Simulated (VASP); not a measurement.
Write the native input for VASP 6.6.1 that does the following.

```
Task                   : single point
Functional             : PBE
Potentials or basis    : VASP PAW PBE potentials, release 64 (Ir, F, Ba_sv)
Cutoff                 : 520 eV
k mesh                 : 3 × 3 × 3
Occupations            : fermi-dirac, width 0.05 eV
Spin                   : no spin polarisation
Dipole correction      : no
Further INCAR settings : ALGO = Normal; EDIFF = 1e-07; NBANDS = 40
```

The structure of BaIrF6 lies in POSCAR:

```
BaIrF6
1.0
    5.1912890000      0.5198890000      0.1068570000
    0.4039520000      5.4662250000      0.9183180000
   -0.4454570000      0.5981670000      4.5936830000
Ir F Ba
1 6 1
Direct
    0.5564633332      0.8418462011      0.1255821261
    0.1611066165      0.6477794017      0.8064612089
    0.7417748667      0.7362301194      0.6490510539
    0.8996221019      0.5404466339      0.0352016474
    0.4390811876      0.6125297828      0.6069474050
    0.3407177211      0.4120226998      0.1563373147
    0.9923237026      0.7796883347      0.3807882333
    0.9852399700      0.2036730281      0.6488405066
```

One way to write it, as run:

INCAR

```
SYSTEM = BaIrF6
PREC = Accurate
ENCUT = 520
EDIFF = 1E-7
ISMEAR = -1
SIGMA = 0.05
LREAL = .FALSE.
LASPH = .TRUE.
NELM = 100
ALGO = Normal
ISIF = 2
LWAVE = .FALSE.
LCHARG = .FALSE.
GGA = PE
NBANDS = 40
```

KPOINTS

```
Automatic mesh
0
G
  3 3 3
  0 0 0
```

Potentials or basis: VASP PAW PBE potentials, release 64 (Ir, F, Ba_sv).

The run is started by

```bash
$ cat potpaw_PBE.64/Ir/POTCAR potpaw_PBE.64/F/POTCAR potpaw_PBE.64/Ba_sv/POTCAR > POTCAR
$ mpirun -np 1 vasp_std > vasp.out
```

It gave:

* Pressure: 8.8 GPa
* Largest force: 5.467 eV/Å
* Band gap on the k mesh: zero (an odd number of electrons rules out a gap without spin polarisation)

Caveat: the k points lie up to 0.47 Å⁻¹ apart, too coarse for converged energies and pressures of a metal; spin-orbit coupling is left out, which moves the levels of the heavy elements; an odd number of electrons without spin polarisation forces a metal; a magnetic or distorted state may lie lower.

Wall time 97 s on 1 thread of Intel(R) Xeon(R) Platinum 8375C CPU @ 2.90GHz (Ice Lake) (shared host), peak memory 0.26 GiB.
